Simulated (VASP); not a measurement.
Set up this calculation in VASP 6.6.1, as the native input.

- Task: single point
- Functional: PBE
- Potentials or basis: VASP PAW PBE potentials, release 64 (H, Sn_d, Tl_d, Ca_sv)
- Cutoff: 520 eV
- k mesh: 5 × 5 × 4, shifted
- Occupations: methfessel-paxton, width 0.0484 eV
- Spin: no spin polarisation
- Dipole correction: no
- k mesh for the DOS: 8 × 8 × 6
- Occupations for the DOS: tetrahedron
- Further INCAR settings: ALGO = Fast; EDIFF = 1e-06; NBANDS = 27

Crystal: CaTlSnH.

```
H Sn Tl Ca
1.0
     2.26381    3.86865   -0.05342
    -2.24644    3.85863   -0.02240
    -0.03514   -0.04959    5.09931
H Sn Tl Ca
1 1 1 1
Cartesian
  -0.0182 5.1192 4.8665
  0.0493 2.5425 2.2517
  -0.0722 5.1470 3.1338
  -2.2191 3.8430 5.0592
```

These files were run (other wordings do the same):

POSCAR

```
CaTlSnH
1.0
    2.2638092300      3.8686526800     -0.0534209500
   -2.2464436200      3.8586264900     -0.0224049200
   -0.0351376600     -0.0495949900      5.0993121800
H Sn Tl Ca
1 1 1 1
Direct
    0.6695840000      0.6677680000      0.9642940000
    0.3450130000      0.3187510000      0.4465770000
    0.6563880000      0.6838200000      0.6244430000
    0.0181650000      0.9905370000      0.9966680000
```

INCAR.step1

```
SYSTEM = CaTlSnH
  PREC = Accurate
  ENCUT = 520
  EDIFF = 1E-6
  ISMEAR = 1
  SIGMA = 0.0484
  LREAL = .FALSE.
  LASPH = .TRUE.
  NELM = 100
  ALGO = Fast
  ISIF = 2
  LWAVE = .FALSE.
  LCHARG = .TRUE.
  GGA = PE
  NBANDS = 27
```

KPOINTS.step1

```
Automatic mesh
0
Gamma
  5 5 4
  0.5 0.5 0.5
```

INCAR.step2

```
SYSTEM = CaTlSnH
  PREC = Accurate
  ENCUT = 520
  EDIFF = 1E-6
  ISMEAR = -5
  SIGMA = 0.0484
  LREAL = .FALSE.
  LASPH = .TRUE.
  NELM = 100
  ALGO = Fast
  ISIF = 2
  LWAVE = .FALSE.
  LCHARG = .FALSE.
  GGA = PE
  LORBIT = 10
  NBANDS = 27
  NEDOS = 1001
  ICHARG = 11
```

KPOINTS.step2

```
regular mesh
0
G
  8 8 6
  0 0 0
```

Potentials or basis: VASP PAW PBE potentials, release 64 (H, Sn_d, Tl_d, Ca_sv).

Command:

```bash
$ cat potpaw_PBE.64/H/POTCAR potpaw_PBE.64/Sn_d/POTCAR potpaw_PBE.64/Tl_d/POTCAR potpaw_PBE.64/Ca_sv/POTCAR > POTCAR
$ cp INCAR.step1 INCAR
$ cp KPOINTS.step1 KPOINTS
$ mpirun -np 1 vasp_std > vasp.out
$ cp INCAR.step2 INCAR
$ cp KPOINTS.step2 KPOINTS
$ mpirun -np 1 vasp_std > vasp.out
```

It gave:

```json
{
  "Valence electrons inside the program's atomic spheres": "H 0.54; Sn 12.42; Tl 11.57; Ca 8.10"
}
```

It took 16 min on 1 thread of Intel(R) Xeon(R) Platinum 8488C (Sapphire Rapids), on a shared host, peak memory 0.62 GiB.
